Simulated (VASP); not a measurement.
# ScB3 (Fm-3m) in VASP: further runs

ScB3 is run at these levels: PBE; tasks: single point.

All numbers are computed with VASP 6.6.1; they aren't measurements. Logs are shortened: lines on timing, memory, paths and dates and some standing lists are left out, and cuts for length are marked.

**1. The cell of the first run**

The structure is cubic, space group Fm-3m (No. 225). Conventional cell: a = 5.615 Å, b = 5.615 Å, c = 5.615 Å, α = 90.00°, β = 90.00°, γ = 90.00°. Sc (site symmetry m-3m) has 14 B at 2.43 to 2.81 Å within 3.2 Å. Within 3.2 Å of B (site symmetry m-3m) lie 8 B at 2.43 Å and 6 Sc at 2.81 Å. B (site symmetry -43m) has 4 Sc at 2.43 Å and 10 B at 2.43 to 2.81 Å within 3.2 Å.

**2. Single point, PBE**

Contents of INCAR:

```
SYSTEM = ScB3
PREC     = Accurate       ! precision mode
ENCUT    = 500            ! plane-wave cutoff, eV
EDIFF    = 1E-6           ! SCF threshold, eV
ISMEAR   = 0              ! smearing method
SIGMA    = 0.1            ! smearing width, eV
LREAL    = .FALSE.        ! projectors in reciprocal space
LASPH    = .TRUE.         ! aspherical terms in the spheres
NELM     = 120            ! most SCF steps
ALGO     = Normal         ! electronic algorithm
ISIF     = 2              ! what is computed and relaxed
LWAVE    = .FALSE.        ! write WAVECAR
LCHARG   = .TRUE.         ! write CHGCAR
GGA      = PE             ! functional
LELF     = .TRUE.         ! ELF
LVHAR    = .TRUE.       
NBANDS   = 18             ! bands
GGA_COMPAT= .FALSE.
```

Contents of KPOINTS:

```
regular mesh
0
G
  6 6 6
  0 0 0
```

Contents of POSCAR:

```
ScB3
1.0
    0.0000000000      2.8072850763      2.8072850763
    2.8072850763      0.0000000000      2.8072850763
    2.8072850763      2.8072850763      0.0000000000
Sc B
1 3
Direct
    0.0000000000      0.0000000000      0.0000000000
    0.5000000000      0.5000000000      0.5000000000
    0.2500000000      0.2500000000      0.2500000000
    0.7500000000      0.7500000000      0.7500000000
```

Potentials or basis: VASP PAW PBE potentials, release 64 (Sc_sv, B).

The run is started by

```sh
$ cat potpaw_PBE.64/Sc_sv/POTCAR potpaw_PBE.64/B/POTCAR > POTCAR
$ mpirun -np 1 vasp_std > vasp.out
```

OUTCAR:

```text
SYSTEM = ScB3
   PREC = Accurate
   ENCUT = 500
   EDIFF = 1E-6
   ISMEAR = 0
   LREAL = .FALSE.
   LASPH = .TRUE.
   NELM = 120
   ISIF = 2
   GGA = PE

 ion  position               nearest neighbor table
   1  0.000  0.000  0.000-   3 2.43   4 2.43   4 2.43   4 2.43   4 2.43   3 2.43   3 2.43   3 2.43

   2  0.500  0.500  0.500-
   3  0.250  0.250  0.250-   1 2.43   1 2.43   1 2.43   1 2.43
   4  0.750  0.750  0.750-   1 2.43   1 2.43   1 2.43   1 2.43

  LATTYP: Found a face centered cubic cell.
 ALAT       =     5.6145701526

  Lattice vectors:

 A1 = (   0.0000000000,   2.8072850763,   2.8072850763)
 A2 = (   2.8072850763,   0.0000000000,   2.8072850763)
 A3 = (   2.8072850763,   2.8072850763,   0.0000000000)

Analysis of symmetry for initial positions (statically):
=====================================================================
 Subroutine PRICEL returns:
 Original cell was already a primitive cell.

 Routine SETGRP: Setting up the symmetry group for a
 face centered cubic supercell.

 Subroutine GETGRP returns: Found 48 space group operations
 (whereof 48 operations were pure point group operations)
 out of a pool of 48 trial point group operations.

The static configuration has the point symmetry O_h .

Analysis of symmetry for dynamics (positions and initial velocities):
=====================================================================
 Subroutine PRICEL returns:
 Original cell was already a primitive cell.

 Routine SETGRP: Setting up the symmetry group for a
 face centered cubic supercell.

 Subroutine GETGRP returns: Found 48 space group operations
 (whereof 48 operations were pure point group operations)
 out of a pool of 48 trial point group operations.

The dynamic configuration has the point symmetry O_h .

 Subroutine INISYM returns: Found 48 space group operations
 (whereof 48 operations are pure point group operations),
 and found     1 'primitive' translations

----------------------------------------------------------------------------------------

                                     Primitive cell

  volume of cell :      44.2476

  direct lattice vectors                    reciprocal lattice vectors
     0.000000000  2.807285076  2.807285076    -0.178108025  0.178108025  0.178108025
     2.807285076  0.000000000  2.807285076     0.178108025 -0.178108025  0.178108025
     2.807285076  2.807285076  0.000000000     0.178108025  0.178108025 -0.178108025

  length of vectors
     3.970100628  3.970100628  3.970100628     0.308492148  0.308492148  0.308492148

  position of ions in fractional coordinates (direct lattice)
     0.000000000  0.000000000  0.000000000
     0.500000000  0.500000000  0.500000000
     0.250000000  0.250000000  0.250000000
     0.750000000  0.750000000  0.750000000

  ion indices of the primitive-cell ions
   primitive index   ion index
                 1           1
                 2           2
                 3           3
                 4           4

----------------------------------------------------------------------------------------

 KPOINTS: regular mesh

Automatic generation of k-mesh.
 Grid dimensions read from file:
 generate k-points for:    6    6    6

 Generating k-lattice:

  Cartesian coordinates                     Fractional coordinates (reciprocal lattice)
    -0.029684671  0.029684671  0.029684671     0.166666667  0.000000000  0.000000000
     0.029684671 -0.029684671  0.029684671     0.000000000  0.166666667  0.000000000
     0.029684671  0.029684671 -0.029684671     0.000000000  0.000000000  0.166666667

  Length of vectors
     0.051415358  0.051415358  0.051415358

  Shift w.r.t. Gamma in fractional coordinates (k-lattice)
     0.000000000  0.000000000  0.000000000

 Subroutine IBZKPT returns following result:
 ===========================================

 Found     16 irreducible k-points:

 Following reciprocal coordinates:
            Coordinates               Weight
  0.000000  0.000000  0.000000      1.000000
  0.166667  0.000000  0.000000      8.000000
  0.333333  0.000000  0.000000      8.000000
  0.500000  0.000000  0.000000      4.000000
  0.166667  0.166667  0.000000      6.000000
  0.333333  0.166667  0.000000     24.000000
[... 8 lines left out ...]
 -0.333333  0.333333  0.166667     24.000000
 -0.333333  0.500000  0.166667     12.000000
   k-points           NKPTS =     16   k-points in BZ     NKDIM =     16   number of bands    NBANDS=     18
   number of dos      NEDOS =    301   number of ions     NIONS =      4
   total plane-waves  NPLWV =  27000
   dimension x,y,z NGX =    30 NGY =   30 NGZ =   30
   dimension x,y,z NGXF=    60 NGYF=   60 NGZF=   60
   ions per type =               1   3
   NGX,Y,Z   is equivalent  to a cutoff of  12.56, 12.56, 12.56 a.u.
   NGXF,Y,Z  is equivalent  to a cutoff of  25.12, 25.12, 25.12 a.u.
 SYSTEM =  ScB3
   PREC   = accura    normal or accurate (medium, high low for compatibility)
   ISTART =      0    job   : 0-new  1-cont  2-samecut
   ICHARG =      2    charge: 1-file 2-atom 10-const
   ISPIN  =      1    spin polarized calculation?
   LNONCOLLINEAR =      F non collinear calculations
   LSORBIT =      F    spin-orbit coupling
   LASPH  =      T    aspherical Exc in radial PAW
   ENCUT  =  500.0 eV  36.75 Ry    6.06 a.u.   7.24  7.24  7.24*2*pi/ulx,y,z
   NELM   =    120;   NELMIN=  2; NELMDL= -5     # of ELM steps
   EDIFF  = 0.1E-05   stopping-criterion for ELM
   LREAL  =      F    real-space projection
   EDIFFG = 0.1E-04   stopping-criterion for IOM
   NSW    =      0    number of steps for IOM
   IBRION =     -1    ionic relax: 0-MD 1-quasi-New 2-CG
   NFREE  =      0    steps in history (QN), initial steepest desc. (CG)
   ISIF   =      2    stress and relaxation
   ISYM   =      2    0-nonsym 1-usesym 2-fastsym
   POTIM  = 0.5000    time-step for ionic-motion
   TEBEG  =    0.0;   TEEND  =   0.0 temperature during run
   PSTRESS=    0.0 pullay stress
   NELECT =      20.0000    total number of electrons
   NUPDOWN=      -1.0000    fix difference up-down
   EMIN   =  10.00;   EMAX   =-10.00  energy-range for DOS
   EFERMI =   0.00;   METHOD = LEGACY
   ISMEAR =     0;   SIGMA  =   0.10  broadening in eV -4-tet -1-fermi 0-gaus
   EFERMI_NEDOS =   21; number of points for ismear=-14 and -15
   IALGO  =     38    algorithm
   IMIX   =      4    mixing-type and parameters
     AMIX     =   0.40;   BMIX     =  1.00
     AMIX_MAG =   1.60;   BMIX_MAG =  1.00
  volume/ion in A,a.u.               =      11.06        74.65
  Fermi-wavevector in a.u.,A,eV,Ry     =   1.256382  2.374217 21.476732  1.578495
  Thomas-Fermi vector in A             =   2.390093
   LORBIT       =      0    0 simple, 1 ext, 2 COOP (PROOUT), +10 PAW based schemes
   GGA     = PE    functional components
   LHFCALC =     F    Hartree Fock is set to
   AEXX    =    0.0000 exact exchange contribution
   IVDW    =     0    specifies the selected vdW correction
   LEPSILON=     F    determine dielectric tensor
   LRPA    =     F    only Hartree local field effects (RPA)
 non-spin polarized calculation
 Gauss-broadening in eV      SIGMA  =   0.10
  energy-cutoff  :      500.00
  volume of cell :       44.25
 maximum number of plane-waves:      1158
 NGX is ok and might be reduce to    30
   NGX = 15   NGY = 15   NGZ = 15

 number of electron      20.0000002 magnetization

 Free energy of the ion-electron system (eV)
  ---------------------------------------------------
  ext. energy  EPLUGINS =         0.00000000
  ---------------------------------------------------
  free energy    TOTEN  =       -21.82547786 eV

  energy without entropy =      -21.81635254  energy(sigma->0) =      -21.82091520

 E-fermi :   5.7402     XC(G=0): -11.3427

 val. band max:        5.6901063974   @ k =   0.5000   0.0000   0.0000
 cond. band min:       5.7525758547   @ k =   0.3333   0.1667   0.0000
 fundamental gap:      0.0624694574
 Fermi energy:         5.7402163218

 k-point     1 :       0.0000    0.0000    0.0000
  band No.  band energies     occupation
      1     -43.4086      2.00000
      2     -22.0907      2.00000
      3     -22.0907      2.00000
      4     -22.0907      2.00000
      5      -6.1867      2.00000
      6       2.6050      2.00000
[... 10 lines left out ...]
     17      10.2387      0.00000
     18      10.2387      0.00000

 k-point     2 :       0.1667    0.0000    0.0000
  band No.  band energies     occupation
      1     -43.4070      2.00000
      2     -22.1158      2.00000
      3     -22.0941      2.00000
      4     -22.0941      2.00000
      5      -5.8124      2.00000
      6       0.9287      2.00000
[... 10 lines left out ...]
     17       9.5893      0.00000
     18       9.5893      0.00000

 k-point     3 :       0.3333    0.0000    0.0000
  band No.  band energies     occupation
      1     -43.4038      2.00000
      2     -22.1655      2.00000
      3     -22.1009      2.00000
      4     -22.1009      2.00000
      5      -4.7541      2.00000
      6      -1.1968      2.00000
[... 10 lines left out ...]
     17      10.0243      0.00000
     18      10.8355      0.00000

 k-point     4 :       0.5000    0.0000    0.0000
  band No.  band energies     occupation
      1     -43.4023      2.00000
      2     -22.1901      2.00000
      3     -22.1044      2.00000
      4     -22.1044      2.00000
      5      -3.3584      2.00000
      6      -2.9380      2.00000
[... 10 lines left out ...]
     17      10.7626      0.00000
     18      11.3781      0.00000

 k-point     5 :       0.1667    0.1667    0.0000
  band No.  band energies     occupation
      1     -43.4065      2.00000
      2     -22.1146      2.00000
      3     -22.1000      2.00000
      4     -22.1000      2.00000
      5      -5.6905      2.00000
      6       1.3014      2.00000
[... 10 lines left out ...]
     17       9.1818      0.00000
     18       9.7507      0.00000

 k-point     6 :       0.3333    0.1667    0.0000
  band No.  band energies     occupation
      1     -43.4038      2.00000
      2     -22.1511      2.00000
      3     -22.1080      2.00000
      4     -22.1080      2.00000
      5      -4.8686      2.00000
      6      -0.3334      2.00000
[... 10 lines left out ...]
     17       9.5193      0.00000
     18      11.1568      0.00000

 k-point     7 :       0.5000    0.1667    0.0000
  band No.  band energies     occupation
      1     -43.4017      2.00000
      2     -22.1799      2.00000
      3     -22.1189      2.00000
      4     -22.1102      2.00000
      5      -3.5045      2.00000
      6      -2.2281      2.00000
[... 10 lines left out ...]
     17      11.0487      0.00000
     18      11.7855      0.00000

 k-point     8 :      -0.3333    0.1667    0.0000
  band No.  band energies     occupation
      1     -43.4022      2.00000
      2     -22.1721      2.00000
      3     -22.1222      2.00000
      4     -22.1044      2.00000
      5      -3.9981      2.00000
      6      -1.6192      2.00000
[... 10 lines left out ...]
     17      10.9556      0.00000
     18      11.6565      0.00000
[... 61 lines left out ...]
     17      11.0545      0.00000
     18      11.3883      0.00000

 k-point    12 :      -0.3333    0.3333    0.0000
  band No.  band energies     occupation
      1     -43.4007      2.00000
      2     -22.1579      2.00000
      3     -22.1568      2.00000
      4     -22.1150      2.00000
      5      -2.8186      2.00000
      6      -1.6123      2.00000
[... 10 lines left out ...]
     17      11.8255      0.00000
     18      11.8548      0.00000

 k-point    13 :       0.5000    0.5000    0.0000
  band No.  band energies     occupation
      1     -43.4001      2.00000
      2     -22.1834      2.00000
      3     -22.1279      2.00000
      4     -22.1279      2.00000
      5      -2.5533      2.00000
      6      -2.1515      2.00000
[... 10 lines left out ...]
     17      11.5170      0.00000
     18      11.7492      0.00000

 k-point    14 :       0.5000    0.3333    0.1667
  band No.  band energies     occupation
      1     -43.4017      2.00000
      2     -22.1644      2.00000
      3     -22.1313      2.00000
      4     -22.1132      2.00000
      5      -3.8970      2.00000
      6      -0.7752      2.00000
[... 10 lines left out ...]
     17      10.6656      0.00000
     18      11.8282      0.00000

 k-point    15 :      -0.3333    0.3333    0.1667
  band No.  band energies     occupation
      1     -43.4007      2.00000
      2     -22.1678      2.00000
      3     -22.1429      2.00000
      4     -22.1189      2.00000
      5      -2.7331      2.00000
      6      -2.0544      2.00000
[... 10 lines left out ...]
     17      11.6217      0.00000
     18      11.9618      0.00000

 k-point    16 :      -0.3333    0.5000    0.1667
  band No.  band energies     occupation
      1     -43.4001      2.00000
      2     -22.1696      2.00000
      3     -22.1418      2.00000
      4     -22.1284      2.00000
      5      -2.2787      2.00000
      6      -1.8850      2.00000
[... 10 lines left out ...]
     17      10.7291      0.00000
     18      11.6908      0.00000

------------------------ aborting loop because EDIFF is reached ----------------------------------------

  FORCE on cell =-STRESS in cart. coord.  units (eV):
  Direction    XX          YY          ZZ          XY          YZ          ZX
  --------------------------------------------------------------------------------------
  -------------------------------------------------------------------------------------
  Total       -4.0137379     -4.0137379     -4.0137379      0.0000000      0.0000000      0.0000000
  in kB     -145.3349439   -145.3349439   -145.3349439      0.0000000      0.0000000      0.0000000
  external PRESSURE =    -145.3349439 kB  Pullay stress =       0.0000000 kB

 VOLUME and BASIS-vectors are now :
 -----------------------------------------------------------------------------
  energy-cutoff  :      500.00
  volume of cell :       44.25
      direct lattice vectors                 reciprocal lattice vectors
     0.000000000  2.807285076  2.807285076    -0.178108025  0.178108025  0.178108025
     2.807285076  0.000000000  2.807285076     0.178108025 -0.178108025  0.178108025
     2.807285076  2.807285076  0.000000000     0.178108025  0.178108025 -0.178108025

 POSITION                                       TOTAL-FORCE (eV/Angst)
 -----------------------------------------------------------------------------------
      0.00000      0.00000      0.00000         0.000000     -0.000000      0.000000
      2.80729      2.80729      2.80729         0.000000     -0.000000      0.000000
      1.40364      1.40364      1.40364        -0.000000     -0.000000     -0.000000
      4.21093      4.21093      4.21093        -0.000000      0.000000      0.000000
 -----------------------------------------------------------------------------------
    total drift:                                0.000000     -0.000000     -0.000000

  FREE ENERGIE OF THE ION-ELECTRON SYSTEM (eV)
  ---------------------------------------------------
  free  energy   TOTEN  =       -21.8254778627 eV

  energy  without entropy=      -21.8163525440  energy(sigma->0) =      -21.82091520
```

Run time: 20 s. Hardware: 1 thread of AMD EPYC (Zen 4), shared host; peak memory 0.14 GiB.

What came out:

| Quantity | Value |
| --- | --- |
| Free energy | -21.8255 eV |
| Pressure | -14.5 GPa |
| Band gap on the k mesh | zero (bands 10 and 11 overlap by 1.77 eV) |

Caveat: the cell stands under tension.

**3. Single point, PBE**

This run uses another cell than the first one, of 9.64 Å³/atom.

Contents of INCAR:

```
SYSTEM = ScB3
ALGO     = Normal         ! electronic algorithm
EDIFF    = 1E-6           ! SCF threshold, eV
ENCUT    = 500            ! plane-wave cutoff, eV
GGA      = PE             ! functional
GGA_COMPAT= .False.      
ISIF     = 2              ! what is computed and relaxed
ISMEAR   = 0              ! smearing method
LASPH    = .True.         ! aspherical terms in the spheres
LCHARG   = .False.        ! write CHGCAR
LREAL    = .False.        ! projectors in reciprocal space
LWAVE    = .False.        ! write WAVECAR
NBANDS   = 18             ! bands
NELM     = 120            ! most SCF steps
PREC     = Accurate       ! precision mode
SIGMA    = 0.1            ! smearing width, eV
```

Contents of KPOINTS:

```
k-points
0
Gamma
  6 6 6
  0 0 0
```

Contents of POSCAR:

```
ScB3
1.0
    0.0000000000      2.6814442604      2.6814442604
    2.6814442604      0.0000000000      2.6814442604
    2.6814442604      2.6814442604      0.0000000000
Sc B
1 3
Direct
    0.0000000000      0.0000000000      0.0000000000
    0.5000000000      0.5000000000      0.5000000000
    0.2500000000      0.2500000000      0.2500000000
    0.7500000000      0.7500000000      0.7500000000
```

Potentials or basis: VASP PAW PBE potentials, release 64 (Sc_sv, B).

The run is started by

```sh
$ cat potpaw_PBE.64/Sc_sv/POTCAR potpaw_PBE.64/B/POTCAR > POTCAR
$ mpirun -np 1 vasp_std > vasp.out
```

Wall time 12 s (1 thread of Intel Xeon 8481C, shared host); peak memory 0.16 GiB.

It converged, with:

| Property | Result |
| --- | --- |
| Free energy | -22.1057 eV |
| Pressure | 0.3 GPa |
| Band gap on the k mesh | zero (bands 10 and 11 overlap by 2.59 eV) |

Levels at points of the mesh, in eV from the Fermi level:
```tsv
k point	band 6	band 7	band 8	band 9	band 10	band 11	band 12	band 13	band 14	band 15
(0.00, 0.00, 0.00)	-3.91	-3.91	-3.91	-1.40	-0.94	-0.94	-0.94	1.26	1.26	1.93
(0.50, 0.00, 0.00)	-9.59	-4.50	-4.50	-1.91	-0.08	-0.04	-0.04	1.16	1.16	5.34
(0.50, 0.50, 0.00)	-8.48	-6.49	-4.70	-4.70	0.29	0.81	0.81	2.45	4.48	5.29
```

**4. Single point, PBE**

This run uses another cell than the first one, of 9.52 Å³/atom.

Contents of INCAR:

```
SYSTEM = ScB3
PREC = Accurate ; ENCUT = 500
EDIFF = 1E-6 ; ISMEAR = 0
SIGMA = 0.1 ; LREAL = .FALSE.
LASPH = .TRUE. ; NELM = 120
ALGO = Normal ; ISIF = 2
LWAVE = .FALSE. ; LCHARG = .FALSE.
GGA = PE ; NBANDS = 18
GGA_COMPAT = .FALSE.
```

Contents of KPOINTS:

```
Automatic mesh
0
G
  14 14 14
  0 0 0
```

Contents of POSCAR:

```
ScB3
1.0
    0.0000000000      2.6699560504      2.6699560504
    2.6699560504      0.0000000000      2.6699560504
    2.6699560504      2.6699560504      0.0000000000
Sc B
1 3
Direct
    0.0000000000      0.0000000000      0.0000000000
    0.5000000000      0.5000000000      0.5000000000
    0.2500000000      0.2500000000      0.2500000000
    0.7500000000      0.7500000000      0.7500000000
```

The run is started by

```sh
$ cat potpaw_PBE.64/Sc_sv/POTCAR potpaw_PBE.64/B/POTCAR > POTCAR
$ mpirun -np 1 vasp_std > vasp.out
```

Run time: 1.8 min. Hardware: 1 thread of Intel Xeon 8481C, shared host; peak memory 0.2 GiB.

It converged, with:

```yaml
Free_energy: -22.1678 eV
Pressure: 0.5 GPa
Band_gap_on_the_k_mesh: zero (bands 10 and 11 overlap by 3.12 eV)
```

Levels at points of the mesh, in eV from the Fermi level:
```csv
k point,band 7,band 8,band 9,band 10,band 11,band 12,band 13,band 14
"(0.00, 0.00, 0.00)",-3.99,-3.99,-1.37,-1.00,-1.00,-1.00,1.25,1.25
"(0.50, 0.00, 0.00)",-4.59,-4.59,-1.91,-0.08,-0.06,-0.06,1.16,1.16
"(0.50, 0.50, 0.00)",-6.55,-4.77,-4.77,0.30,0.81,0.81,2.48,4.56
```

**5. Summary**

| cell | k mesh | gap on the mesh (eV) | pressure (GPa) |
| --- | --- | --- | --- |
| a = 3.970 Å, angles 60.0°, 4 atoms | 6 × 6 × 6 | none | -14.5 |
| a = 3.792 Å, angles 60.0°, 4 atoms | 6 × 6 × 6 | none | 0.3 |
| a = 3.776 Å, angles 60.0°, 4 atoms | 14 × 14 × 14 | none | 0.5 |

Alike in all rows: task single point; level PBE; potentials or basis VASP PAW PBE potentials, release 64 (Sc_sv, B); no spin polarisation; cutoff (eV) 500; smearing gaussian 0.1 eV.

Caveats: the cell stands under tension (at least some runs).

Total energies depend on the potentials used, so only differences within one code and one set of settings carry meaning.

The gap in the log of VASP goes by the Fermi energy; the results here count the filled bands.